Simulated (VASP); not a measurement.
Set up this calculation in VASP 6.6.1, as the native input.

- Task: single point
- Functional: PBE
- Potentials or basis: VASP PAW PBE potentials, release 64 (Si, Ni, H)
- Cutoff: 520 eV
- k mesh: 3 × 2 × 3
- Occupations: methfessel-paxton, width 0.1 eV
- Spin: no spin polarisation
- Dipole correction: no
- Further INCAR settings: LREAL = Auto; ALGO = Normal; EDIFF = 1e-06; NBANDS = 134

The structure of Si16Ni16H (a cell with a defect) lies in POSCAR:

```
Si16Ni16H
1.0
   -5.1384090900      3.3970616900      5.5985037400
    5.1384090900     -3.3970616900      5.5985037400
    5.1384090900      3.3970616900     -5.5985037400
Si Ni H
16 16 1
Direct
    0.1629000133      0.2024267518      0.7891435779
    0.1544555759      0.6905051825      0.2861195309
    0.6643808797      0.2034421342      0.2888090120
    0.6634076827      0.7025844242      0.7886108456
    0.3276413587      0.2951938816      0.2158940847
    0.3271203709      0.7947484677      0.7174647441
    0.8301597546      0.2953889808      0.7183352765
    0.8275058875      0.7945908086      0.2182475308
    0.3318177649      0.1335385633      0.5523930960
    0.3285308736      0.6175651365      0.0395752644
    0.8265006389      0.1144392869      0.0384117027
    0.8263376768      0.6155774998      0.5399906444
    0.1622893674      0.3830248841      0.4668783139
    0.1618434395      0.8796363376      0.9624021755
    0.6661814181      0.3830354590      0.9708785902
    0.6672589780      0.8794728326      0.4677451623
    0.4638252103      0.0966096329      0.8816468226
    0.4627272416      0.5969318585      0.3817477134
    0.9649195720      0.0963589189      0.3825274858
    0.9653585337      0.5973059498      0.8846079347
    0.0245685027      0.3946909888      0.1206434413
    0.0273607732      0.9003646255      0.6235003393
    0.5284979487      0.4021313346      0.6244571992
    0.5272689803      0.9016444413      0.1248716649
    0.0273124382      0.4093597315      0.6333760853
    0.0273691408      0.9076631782      0.1327591373
    0.5266033904      0.4093860301      0.1327488094
    0.5256506009      0.9077616267      0.6306904378
    0.4653954340      0.0916948766      0.3762267897
    0.4649494032      0.5892165974      0.8738505461
    0.9634457785      0.0866933238      0.8730846823
    0.9620682293      0.5869488363      0.3748288768
    0.3168035130      0.9292965200      0.3626107193
```

These files were run (other wordings do the same):

INCAR

```
PREC     = Accurate       # precision mode
ENCUT    = 520            # plane-wave cutoff, eV
EDIFF    = 1E-6           # SCF threshold, eV
ISMEAR   = 1              # smearing method
SIGMA    = 0.1            # smearing width, eV
LREAL    = Auto         
LASPH    = True           # aspherical terms in the spheres
NELM     = 80             # most SCF steps
ALGO     = Normal         # electronic algorithm
ISIF     = 2              # what is computed and relaxed
LWAVE    = False          # write WAVECAR
LCHARG   = False          # write CHGCAR
GGA      = PE             # functional
NBANDS   = 134            # bands
```

KPOINTS

```
Automatic mesh
0
Gamma
  3 2 3
```

Potentials or basis: VASP PAW PBE potentials, release 64 (Si, Ni, H).

Run with:

```bash
$ cat potpaw_PBE.64/Si/POTCAR potpaw_PBE.64/Ni/POTCAR potpaw_PBE.64/H/POTCAR > POTCAR
$ mpirun -np 1 vasp_std > vasp.out
```

It gave:

```
Pressure               : 1.5 GPa
Largest force          : 0.032 eV/Å
Band gap on the k mesh : zero (an odd number of electrons rules out a gap without spin polarisation)
```

Caveat: the k points lie up to 0.41 Å⁻¹ apart, too coarse for converged energies and pressures of a metal; an odd number of electrons without spin polarisation forces a metal; a magnetic or distorted state may lie lower.

Wall time 43 min on 1 thread of Intel(R) Xeon(R) Platinum 8259CL CPU @ 2.50GHz (Skylake/Cascade Lake) (shared host), peak memory 0.77 GiB.
